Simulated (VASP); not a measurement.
KHCO2, 10 atoms in the cell. It takes space group Cmcm (No. 63, orthorhombic). The conventional cell has a = 5.726 Å, b = 6.521 Å, c = 6.638 Å, α = 90.00°, β = 90.00°, γ = 90.00°. K (site symmetry 2/m) has 8 O at 2.71 to 2.84 Å and 6 C at 3.09 to 3.37 Å and 6 H at 3.25 to 3.34 Å and 2 K at 3.32 Å within 3.6 Å. H (site symmetry m2m) has 1 C at 1.12 Å within 1.5 Å. Within 1.5 Å of C (site symmetry m2m) lie 1 H at 1.12 Å and 2 O at 1.26 Å. Within 1.7 Å of O (site symmetry m) lie 1 C at 1.26 Å. 

```yaml
Program: VASP 6.6.1
Task: electric field gradients
Functional: LDA
Potentials_or_basis: VASP PAW LDA potentials, release 64 (K_sv, H, C, O)
Cutoff: 520 eV
k_mesh: 6 × 6 × 4
Occupations: gaussian, width 0.01 eV
Spin: no spin polarisation
Dipole_correction: no
Further_INCAR_settings: ALGO = Normal; EDIFF = 1e-08; NBANDS = 37
```

Potentials or basis: VASP PAW LDA potentials, release 64 (K_sv, H, C, O).

The run is started by

```bash
$ cat potpaw_LDA.64/K_sv/POTCAR potpaw_LDA.64/H/POTCAR potpaw_LDA.64/C/POTCAR potpaw_LDA.64/O/POTCAR > POTCAR
$ mpirun -np 1 vasp_std > vasp.out
```

Hardware: 1 thread of Intel Xeon 8481C (shared host).

Question: How long does it take, and how much memory?

Answer: It took 2.4 min on 1 thread of Intel Xeon 8481C (shared host), peak memory 0.28 GiB. Counts: scf iterations 16, k points 39.
